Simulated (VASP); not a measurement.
# Mg7Te: relaxation of cell and atoms with PBE

Mg7Te:

```
Mg Te
1.0
     3.30000    0.00000    0.00000
    -1.65000    2.85788    0.00000
     0.00000    0.00000   15.52000
Mg Te
7 1
Cartesian
  0.0000 1.9053 9.5448
  0.0000 0.0000 7.7600
  0.0000 1.9053 5.9752
  0.0000 0.0000 11.4072
  0.0000 0.0000 4.1128
  0.0000 1.9053 13.3472
  0.0000 1.9053 2.1728
  0.0000 0.0000 0.0000
```

- Program: VASP 6.6.1
- Task: relaxation of cell and atoms
- Functional: PBE
- Potentials or basis: VASP PAW PBE potentials, release 64 (Mg, Te)
- Cutoff: 600 eV
- k mesh: 6 × 6 × 1
- Occupations: gaussian, width 0.2 eV
- Spin: no spin polarisation
- Dipole correction: no
- Further INCAR settings: ALGO = Normal; EDIFF = 1e-07; IBRION = 2; EDIFFG = -0.08; NSW = 36; ISIF = 3

```json
{
 "Relaxed volume": "24.51 Å³/atom",
 "Relaxed cell": "a = 3.360 Å, b = 3.360 Å, c = 20.049 Å, α = 90.00°, β = 90.00°, γ = 120.00°",
 "Space group after relaxing (to 0.1 Å)": "P-6m2 (No. 187)",
 "Energy gained by relaxing": "423.7 meV/atom",
 "Ionic steps": "13",
 "Pressure after relaxing": "-0.4 GPa",
 "Largest force after relaxing": "0.078 eV/Å",
 "Band gap on the k mesh": "zero (bands 10 and 11 overlap by 1.71 eV)"
}
```

Forces on the atoms (eV/Å):
```
Mg   0.000  0.000  0.075
Mg   0.000  0.000  0.000
Mg   0.000  0.000 -0.075
Mg   0.000  0.000 -0.078
Mg   0.000  0.000  0.078
Mg   0.000  0.000  0.040
Mg   0.000  0.000 -0.040
Te   0.000  0.000  0.000
```

Step by step:
| step | energy change (eV) | largest force (eV/Å) | pressure (GPa) | volume (Å³) |
| --- | --- | --- | --- | --- |
| 1 | 0.0000 | 0.7845 | 20.43 | 146.37 |
| 2 | -2.8513 | 0.6049 | -0.03 | 201.49 |
| 3 | -2.8525 | 0.6013 | -0.36 | 203.51 |
| 4 | -2.9287 | 0.5186 | -0.38 | 202.89 |
| 5 | -3.1225 | 0.3459 | -0.35 | 200.82 |
| 6 | -3.2830 | 0.3494 | 0.14 | 195.82 |
| 7 | -2.3336 | 1.5567 | 5.48 | 182.73 |
| 8 | -3.2770 | 0.4508 | 0.45 | 194.73 |
| 9 | -3.3021 | 0.3593 | -0.62 | 198.86 |
| 10 | -3.3132 | 0.3972 | -0.29 | 197.31 |
| 11 | -3.3654 | 0.2473 | -0.04 | 194.83 |
| 12 | -3.3858 | 0.1402 | 0.36 | 192.05 |
| 13 | -3.3900 | 0.0785 | -0.45 | 196.05 |

Final structure:
```
CELL_PARAMETERS angstrom
3.36026 0.00000 0.00000
-1.68013 2.91007 0.00000
0.00000 0.00000 20.04903
ATOMIC_POSITIONS crystal
Mg 0.33333 0.66667 0.62420
Mg 0.00000 0.00000 0.50000
Mg 0.33333 0.66667 0.37580
Mg 0.00000 0.00000 0.75061
Mg 0.00000 0.00000 0.24939
Mg 0.33333 0.66667 0.87557
Mg 0.33333 0.66667 0.12443
Te 0.00000 0.00000 0.00000
```

Levels at points of the mesh, in eV from the Fermi level:
```tsv
k point	band 6	band 7	band 8	band 9	band 10	band 11	band 12	band 13	band 14	band 15
(0.00, 0.00, 0.00)	-4.12	-3.80	-1.81	-1.07	1.54	1.90	2.36	2.36	5.23	5.73
(0.50, 0.00, 0.00)	-1.89	-1.58	-1.36	-1.20	-0.70	-0.18	0.00	0.43	0.64	0.81
```

It took 8.7 min on 1 thread of Intel Xeon 8481C (shared host), peak memory 0.32 GiB.

Caveat: the k points lie up to 0.36 Å⁻¹ apart in the final cell, too coarse for converged energies and pressures of a metal; the volume moved by over 15 % at a fixed basis, so the end points are rough; spin-orbit coupling is left out, which moves the levels of the heavy elements; the relaxation stopped at a loose force limit of 0.08 eV/Å, so its end isn't a converged minimum.
